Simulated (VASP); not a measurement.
BaZrO3, 5 atoms in the cell. Symmetry: Pm-3m, No. 221, cubic system. Conventional cell: a = 4.163 Å, b = 4.163 Å, c = 4.163 Å, α = 90.00°, β = 90.00°, γ = 90.00°. Ba (site symmetry m-3m) has 12 O at 2.94 Å and 8 Zr at 3.61 Å within 3.9 Å. Within 2.8 Å of Zr (site symmetry m-3m) lie 6 O at 2.08 Å. Within 2.8 Å of O (site symmetry 4/mmm) lie 2 Zr at 2.08 Å. 

| Property | Result |
| --- | --- |
| Program | VASP 6.6.1 |
| Task | single point |
| Functional | PBEsol |
| Potentials or basis | VASP PAW PBE potentials, release 64 (Ba_sv, Zr_sv, O_h) |
| Cutoff | 1340 eV |
| k mesh | 6 × 6 × 6 |
| Occupations | fermi-dirac, width 0.05 eV |
| Spin | no spin polarisation |
| Dipole correction | no |
| Further INCAR settings | ALGO = Normal; EDIFF = 1e-06; NBANDS = 28 |

Potentials or basis: VASP PAW PBE potentials, release 64 (Ba_sv, Zr_sv, O_h).

The run is started by

```console
$ cat potpaw_PBE.64/Ba_sv/POTCAR potpaw_PBE.64/Zr_sv/POTCAR potpaw_PBE.64/O_h/POTCAR > POTCAR
$ mpirun -np 1 vasp_std > vasp.out
```

Hardware: 1 thread of Intel(R) Xeon(R) Platinum 8488C (Sapphire Rapids), on a shared host.

Question: How long does it take, and how much memory?

Answer: It took 120 s on 1 thread of Intel(R) Xeon(R) Platinum 8488C (Sapphire Rapids), on a shared host, peak memory 0.45 GiB. Counts: scf iterations 14, k points 20.
